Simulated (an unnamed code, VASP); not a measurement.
**Li2O in VASP and in the unnamed code**

```
Li O
1.0
     0.00000    2.31319    2.31319
     2.31319    0.00000    2.31319
     2.31319    2.31319    0.00000
Li O
2 1
Direct
  0.75000 0.75000 0.75000
  0.25000 0.25000 0.25000
  0.50000 0.50000 0.50000
```

Change from the starting cell: ordered vacancies on the anion sites of zinc blende (R3m, No. 160).

Alike in both runs: functional PBE; k mesh 8 × 8 × 8; occupations gaussian, width 0.02 eV; no spin polarisation.

The unnamed code relaxed the structure, and its values are those at the end. VASP's run is a single point on that final structure, the one shown.

|  | VASP | unnamed code |
| --- | --- | --- |
| version | VASP 6.6.1 | unnamed code |
| potentials or method | VASP PAW PBE potentials, release 64 (Li_sv, O), cutoff 750 eV | scalar-relativistic, plane waves, PAW |
| valence electrons in the cell | 12 | 12 |

The unnamed code gave:

| Item | Value |
| --- | --- |
| gap on the k mesh at the Fermi level (eV) | 4.98 |
| least direct gap on the mesh (eV) | 5.23 |
| pressure (GPa) | 0.0 |

**Question.** What did VASP give for the same quantities?

**Answer.** gap on the k mesh at the Fermi level (eV): 4.97; least direct gap on the mesh (eV): 5.23; pressure (GPa): -0.4.

How long it took:

|  | VASP | unnamed code |
| --- | --- | --- |
| wall time | not given | 1.3 s |
| run on | 1 core | 1 thread |
| processor | Intel Xeon 6975P-C (Granite Rapids) | Arm Neoverse V2 |
| launch command | `mpirun -np 1 vasp_std > vasp.out` | `dft run input.yaml --threads 1 --pin off --max-ram 2048MiB --backend cpu --events-out ev --progress --plain --runs-dir out` |

Each time is that of a single run on a shared host, so it is rough. The unnamed code's time covers its whole relaxation, of 2 steps. The unnamed code was a development build. These times show the scale of the cost.
